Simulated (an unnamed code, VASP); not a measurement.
# CoSi in VASP and in the unnamed code

```
CELL_PARAMETERS angstrom
4.43800 0.00000 0.00000
0.00000 4.43800 0.00000
0.00000 0.00000 4.43800
ATOMIC_POSITIONS crystal
Co 0.86000 0.64000 0.36000
Co 0.64000 0.36000 0.86000
Co 0.36000 0.86000 0.64000
Co 0.14000 0.14000 0.14000
Si 0.15700 0.34300 0.65700
Si 0.34300 0.65700 0.15700
Si 0.65700 0.15700 0.34300
Si 0.84300 0.84300 0.84300
```

Alike in both runs: task single point; functional PBEsol; k mesh 5 × 5 × 5; occupations fermi-dirac, width 0.05 eV; collinear spin; fixed moment 4 μB.

|  | VASP | unnamed code |
| --- | --- | --- |
| version | VASP 6.6.1 | unnamed code |
| potentials or method | VASP PAW PBE potentials, release 64 (Co_sv, Si) | unnamed-code PAW |
| plane-wave cutoff (eV) | 690 | 420 |
| valence electrons in the cell | 84 | 84 |

```tsv
	VASP	unnamed code	unnamed code less VASP
pressure (GPa)	-0.5	0.0	+0.43
rms of the force components (eV/Å)	0.006	0.002	-0.0040
net moment per atom (μB)	0.50	0.50	0.000
size of the moment on the site where the two differ most (μB)	0.95	0.95	+0.007
```

VASP's potentials were made for PBE, not for PBEsol. Site moments also hang on the region over which each program counts them. Atom by atom the forces differ by 0.004 eV/Å (rms over components). The functional is the same, so the differences come from potentials, cutoffs and numerics.

Time and hardware:

- unnamed code: 4.1 s of wall time on 4 threads of an Arm Neoverse V2, started by `dft run input.yaml --threads 4 --pin off --max-ram 11264MiB --backend cpu --events-out ev --progress --plain --runs-dir out`.

Each time is that of a single run on a shared host, so it is rough. A run may also have computed things that aren't shown. The unnamed code was a development build. These times show the scale of the cost.
